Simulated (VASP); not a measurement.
# TiAl (P1) in VASP: notebook

Runs on TiAl. Level: PBE. Tasks: relaxation of cell and atoms, single point.

Program: VASP 6.6.1. These are calculated values, not measurements. Logs are shortened: lines on timing, memory, paths and dates and some standing lists are left out, and cuts for length are marked.

## (1) The cell of the first run

The typed cell holds 20 atoms: a = 6.777 Å, b = 7.529 Å, c = 6.882 Å, α = 75.79°, β = 85.88°, γ = 75.88°.

## (2) Relaxation of cell and atoms, PBE

File INCAR:

```
ALGO = Normal ; EDIFF = 1E-7
EDIFFG = -0.04 ; ENCUT = 550
GGA = PE ; GGA_COMPAT = F
IBRION = 2 ; ISIF = 3
ISMEAR = 0 ; ISYM = 0
KPAR = 8 ; LASPH = T
LCHARG = F ; LREAL = F
LWAVE = F ; NELM = 120
NELMIN = 4 ; NSW = 45
PREC = Accurate ; SIGMA = 0.1
```

File KPOINTS:

```
k-points
0
Gamma
  3 3 3
```

File POSCAR:

```
TiAl
1.0
   -5.0239078865      4.2942833995     -1.4989986092
   -5.2241928560     -1.3830745291      5.2429105480
    1.5331057067      4.3548028918      5.1031450709
Al Ti
10 10
Direct
    0.4902931076      0.4465508325      0.9838741524
    0.1040646687      0.6506210756      0.1063129494
    0.6949531549      0.6517997918      0.1876682128
    0.8029913744      0.2457786466      0.2948270231
    0.3063571742      0.8449740034      0.3078805405
    0.4120125154      0.4465155359      0.3998986412
    0.5107645544      0.0461731376      0.5099669994
    0.9832747870      0.4532275467      0.4918702563
    0.8834554620      0.8495799530      0.4035118362
    0.1872133054      0.6477621984      0.6942481092
    0.0209900896      0.0500986883      0.0275727091
    0.5978987532      0.0471846641      0.1032681396
    0.2144126852      0.2543408217      0.2170646917
    0.0996632169      0.0425508934      0.5915848014
    0.5892076784      0.6466627975      0.5970157849
    0.7168432651      0.2439341760      0.7138767733
    0.2944954119      0.2514156824      0.7725146311
    0.8099102640      0.8648938889      0.8136341402
    0.9014569012      0.4485959706      0.9022980507
    0.3977096133      0.8561561591      0.8877093057
```

Potentials or basis: VASP PAW PBE potentials, release 64 (Al, Ti_sv).

Run with:

```bash
$ cat potpaw_PBE.64/Al/POTCAR potpaw_PBE.64/Ti_sv/POTCAR > POTCAR
$ mpirun -np 8 vasp_std > vasp.out
```

OUTCAR:

```text
EDIFF = 1E-7
   EDIFFG = -0.04
   ENCUT = 550
   GGA = PE
   IBRION = 2
   ISIF = 3
   ISMEAR = 0
   ISYM = 0
   LASPH = T
   LREAL = F
   NELM = 120
   NELMIN = 4
   NSW = 45
   PREC = Accurate

 ion  position               nearest neighbor table
   1  0.490  0.447  0.984-  19 2.81  13 2.81  16 2.82  12 2.84  10 2.84  15 2.84   6 2.87   2 2.88
                            17 2.88  20 2.91   3 2.94   4 2.98
   2  0.104  0.651  0.106-   3 2.79  13 2.81  18 2.84  11 2.84  10 2.86   5 2.86   8 2.87   1 2.88
                             6 2.88  19 2.92  20 2.92   9 2.94
   3  0.695  0.652  0.188-   2 2.79  12 2.81   8 2.84  18 2.85  15 2.85   6 2.85   5 2.85  19 2.86
                            20 2.87   4 2.88   9 2.89   1 2.94
   4  0.803  0.246  0.295-  11 2.76  13 2.81   9 2.82   8 2.82  14 2.85   6 2.85  12 2.85  19 2.88
                             3 2.88   7 2.88  16 2.90   1 2.98
   5  0.306  0.845  0.308-  11 2.73  15 2.75   6 2.83  14 2.83   3 2.85   2 2.86  12 2.87  10 2.87
                             9 2.89  20 2.90  13 2.91   7 2.91
   6  0.412  0.447  0.400-  13 2.75  15 2.77  17 2.79   5 2.83   7 2.84   3 2.85   4 2.85   1 2.87
                             2 2.88   8 2.92  10 2.94  16 2.96
   7  0.511  0.046  0.510-   9 2.75  17 2.77  20 2.80  14 2.81  12 2.82  13 2.84  15 2.84   6 2.84
                            18 2.86   4 2.88  16 2.91   5 2.91
   8  0.983  0.453  0.492-  16 2.81   9 2.81   4 2.82  19 2.83   3 2.84  17 2.84  13 2.84  15 2.85
                            10 2.87   2 2.87  14 2.92   6 2.92
   9  0.883  0.850  0.404-   7 2.75  12 2.81   8 2.81   4 2.82  10 2.85  18 2.86  14 2.86  15 2.86
[... 9 lines left out ...]
  14  0.100  0.043  0.592-  18 2.80  10 2.80   7 2.81  17 2.82   5 2.83  20 2.83  13 2.84   4 2.85
                            16 2.85   9 2.86   8 2.92
  15  0.589  0.647  0.597-   5 2.75  10 2.76   6 2.77   7 2.84   1 2.84   8 2.85   3 2.85   9 2.86
                            16 2.87  20 2.89
  16  0.717  0.244  0.714-  18 2.69  19 2.79   8 2.81   1 2.82  17 2.85  14 2.85  15 2.87  12 2.89
                             4 2.90   7 2.91   6 2.96
  17  0.294  0.251  0.773-   7 2.77   6 2.79  20 2.81  10 2.82  14 2.82   8 2.84  16 2.85   1 2.88
                            11 2.90  19 2.91
  18  0.810  0.865  0.814-  16 2.69  14 2.80  12 2.81  20 2.82   2 2.84   3 2.85   9 2.86   7 2.86
                            10 2.86  11 2.91
  19  0.901  0.449  0.902-  16 2.79   1 2.81  10 2.83   8 2.83  11 2.84   3 2.86   4 2.88  17 2.91
                             2 2.92
  20  0.398  0.856  0.888-   7 2.80  17 2.81  18 2.82  14 2.83  11 2.85   3 2.87  15 2.89  12 2.90
                             5 2.90   1 2.91   2 2.92  10 2.94

IMPORTANT INFORMATION: All symmetrisations will be switched off!
NOSYMM: (Re-)initialisation of all symmetry stuff for point group C_1.

----------------------------------------------------------------------------------------

                                     Primitive cell

  volume of cell :     330.0902

  direct lattice vectors                    reciprocal lattice vectors
    -5.023907886  4.294283400 -1.498998609    -0.090550626  0.105115974 -0.062497864
    -5.224192856 -1.383074529  5.242910548    -0.086164924 -0.070706762  0.086224072
     1.533105707  4.354802892  5.103145071     0.061926463  0.103520069  0.089013870

  length of vectors
[... 132 lines left out ...]
   GGA     = PE    functional components
   LHFCALC =     F    Hartree Fock is set to
   AEXX    =    0.0000 exact exchange contribution
   IVDW    =     0    specifies the selected vdW correction
   LEPSILON=     F    determine dielectric tensor
   LRPA    =     F    only Hartree local field effects (RPA)
 conjugate gradient relaxation of ions
 non-spin polarized calculation
 Gauss-broadening in eV      SIGMA  =   0.10
  energy-cutoff  :      550.00
  volume of cell :      330.09
 maximum number of plane-waves:      9689
 NGX is ok and might be reduce to    54

--------------------------------------- Ionic step        1  -------------------------------------------

 number of electron     149.9999999 magnetization

 Free energy of the ion-electron system (eV)
  ---------------------------------------------------
  ext. energy  EPLUGINS =         0.00000000
  ---------------------------------------------------
  free energy    TOTEN  =      -121.17004694 eV

  energy without entropy =     -121.09946829  energy(sigma->0) =     -121.13475762

------------------------ aborting loop because EDIFF is reached ----------------------------------------

  FORCE on cell =-STRESS in cart. coord.  units (eV):
  Direction    XX          YY          ZZ          XY          YZ          ZX
  --------------------------------------------------------------------------------------
  -------------------------------------------------------------------------------------
  Total       -0.1291821      0.0987546      0.1720680      0.1625476     -0.1595988     -0.3663285
  in kB       -0.6270183      0.4793308      0.8351761      0.7889663     -0.7746536     -1.7780693
  external PRESSURE =       0.2291629 kB  Pullay stress =       0.0000000 kB
[... 257 lines left out ...]
--------------------------------------- Ionic step        6  -------------------------------------------

 number of electron     150.0000007 magnetization

 Free energy of the ion-electron system (eV)
  ---------------------------------------------------
  ext. energy  EPLUGINS =         0.00000000
  ---------------------------------------------------
  free energy    TOTEN  =      -121.17944370 eV

  energy without entropy =     -121.10813325  energy(sigma->0) =     -121.14378847

 E-fermi :   8.1976     XC(G=0): -10.9619

 val. band max:        8.1607338364   @ k =   0.0000   0.0000   0.0000
 cond. band min:       8.2020025164   @ k =   0.3333   0.3333   0.0000
 fundamental gap:      0.0412686800
 Fermi energy:         8.1976025370

 k-point     1 :       0.0000    0.0000    0.0000
  band No.  band energies     occupation
      1     -48.5564      2.00000
      2     -48.5131      2.00000
      3     -48.4617      2.00000
      4     -48.4417      2.00000
      5     -48.4316      2.00000
      6     -48.4187      2.00000
[... 1249 lines left out ...]
     86       9.2608      0.00000
     87       9.3381      0.00000
 [bands above 87 left out]

------------------------ aborting loop because EDIFF is reached ----------------------------------------

  FORCE on cell =-STRESS in cart. coord.  units (eV):
  Direction    XX          YY          ZZ          XY          YZ          ZX
  --------------------------------------------------------------------------------------
  -------------------------------------------------------------------------------------
  Total       -0.2374639     -0.1221113     -0.2293113      0.0126895     -0.0227178     -0.1315574
  in kB       -1.1512528     -0.5920100     -1.1117281      0.0615200     -0.1101388     -0.6378057
  external PRESSURE =      -0.9516636 kB  Pullay stress =       0.0000000 kB
[... 35 lines left out ...]
  FREE ENERGIE OF THE ION-ELECTRON SYSTEM (eV)
  ---------------------------------------------------
  free  energy   TOTEN  =      -121.1794436951 eV

  energy  without entropy=     -121.1081332539  energy(sigma->0) =     -121.14378847

 reached required accuracy - stopping structural energy minimisation
```

CONTCAR:

```text
TiAl
   1.00000000000000
    -5.0138742049135008    4.2853733417435018   -1.4995989934850529
    -5.2306409578292286   -1.3950189309932883    5.2591701693121795
     1.5344495173667794    4.3517744442112196    5.1076904938378034
  Al              Ti
    10    10
Direct
     0.4893947634124677    0.4472389579314938    0.9847301052691665
     0.1046990413361747    0.6500630822910345    0.1063160205284359
     0.6940312722263150    0.6525022239953078    0.1864506325743945
     0.8016761415008148    0.2459916049113363    0.2936352060865239
     0.3068215677763089    0.8445149959941133    0.3075759179055383
     0.4113953197210943    0.4472773360900119    0.4017836453989714
[... 12 lines left out ...]
     0.8991547268435613    0.4508455533933841    0.9033516159116375
     0.3972307347036934    0.8559796288268559    0.8859700493993347

  0.00000000E+00  0.00000000E+00  0.00000000E+00
  0.00000000E+00  0.00000000E+00  0.00000000E+00
  0.00000000E+00  0.00000000E+00  0.00000000E+00
  0.00000000E+00  0.00000000E+00  0.00000000E+00
  0.00000000E+00  0.00000000E+00  0.00000000E+00
  0.00000000E+00  0.00000000E+00  0.00000000E+00
[... 12 lines left out ...]
  0.00000000E+00  0.00000000E+00  0.00000000E+00
  0.00000000E+00  0.00000000E+00  0.00000000E+00
```

Run time: 25 min. Hardware: 8 MPI ranks of Intel Xeon Platinum 8375C at 2.90GHz (Ice Lake), shared host; peak memory 0.66 GiB.

What came out:

```yaml
Free_energy: -121.1794 eV
Relaxed_volume: 16.52 Å³/atom
Relaxed_cell: a = 6.764 Å, b = 7.547 Å, c = 6.883 Å, α = 75.78°, β = 85.94°, γ = 75.99°
Space_group_after_relaxing_to_0.1_Å: P1 (No. 1)
Energy_gained_by_relaxing: 0.5 meV/atom
Ionic_steps: 6
Pressure_after_relaxing: -0.1 GPa
Largest_force_after_relaxing: 0.025 eV/Å
Band_gap_on_the_k_mesh: zero (bands 75 and 76 overlap by 0.14 eV)
```

Forces in eV/Å, atoms in the order of the input:
```
Al   0.004  0.008 -0.006
Al   0.006  0.009  0.007
Al   0.007 -0.002  0.004
Al  -0.006 -0.014  0.012
Al  -0.003  0.002 -0.011
Al   0.015  0.012  0.017
Al  -0.008  0.005  0.009
Al   0.008 -0.008 -0.002
Al   0.000  0.001 -0.018
Al  -0.013 -0.004 -0.009
Ti  -0.014  0.006 -0.002
Ti  -0.001 -0.006  0.004
Ti   0.007 -0.005  0.015
Ti   0.001 -0.005 -0.016
Ti  -0.002  0.004  0.004
Ti   0.000 -0.002 -0.001
Ti   0.003 -0.001 -0.016
Ti  -0.005  0.000  0.012
Ti   0.003  0.005 -0.012
Ti  -0.001 -0.005  0.008
```

Step by step:
| step | energy change (eV) | largest force (eV/Å) | pressure (GPa) | volume (Å³) |
| --- | --- | --- | --- | --- |
| 1 | 0.0000 | 0.1476 | 0.02 | 330.09 |
| 2 | -0.0047 | 0.0856 | -0.01 | 330.20 |
| 3 | -0.0068 | 0.0579 | -0.05 | 330.34 |
| 4 | -0.0083 | 0.0510 | 0.03 | 330.10 |
| 5 | -0.0087 | 0.0451 | 0.10 | 329.88 |
| 6 | -0.0094 | 0.0254 | -0.10 | 330.47 |

Final structure:
```
Al Ti
1.0
    -5.01387    4.28537   -1.49960
    -5.23064   -1.39502    5.25917
     1.53445    4.35177    5.10769
Al Ti
10 10
Direct
  0.48939 0.44724 0.98473
  0.10470 0.65006 0.10632
  0.69403 0.65250 0.18645
  0.80168 0.24599 0.29364
  0.30682 0.84452 0.30758
  0.41140 0.44728 0.40178
  0.51199 0.04561 0.51058
  0.98320 0.45287 0.49171
  0.88352 0.84974 0.40250
  0.18566 0.64790 0.69622
  0.02046 0.05027 0.02840
  0.59749 0.04710 0.10099
  0.21702 0.25336 0.21762
  0.09908 0.04346 0.58941
  0.58973 0.64620 0.59793
  0.71932 0.24346 0.71521
  0.29387 0.25008 0.77421
  0.81223 0.86436 0.81201
  0.89915 0.45085 0.90335
  0.39723 0.85598 0.88597
```

Levels at points of the mesh, in eV from the Fermi level:
| k point | band 73 | band 74 | band 75 | band 76 | band 77 | band 78 |
| --- | --- | --- | --- | --- | --- | --- |
| (0.00, 0.00, 0.00) | -0.31 | -0.04 | 0.09 | 0.15 | 0.32 | 0.42 |

(Part 1 of 2 ends here.)

The gap in the log of VASP goes by the Fermi energy; the results here count the filled bands.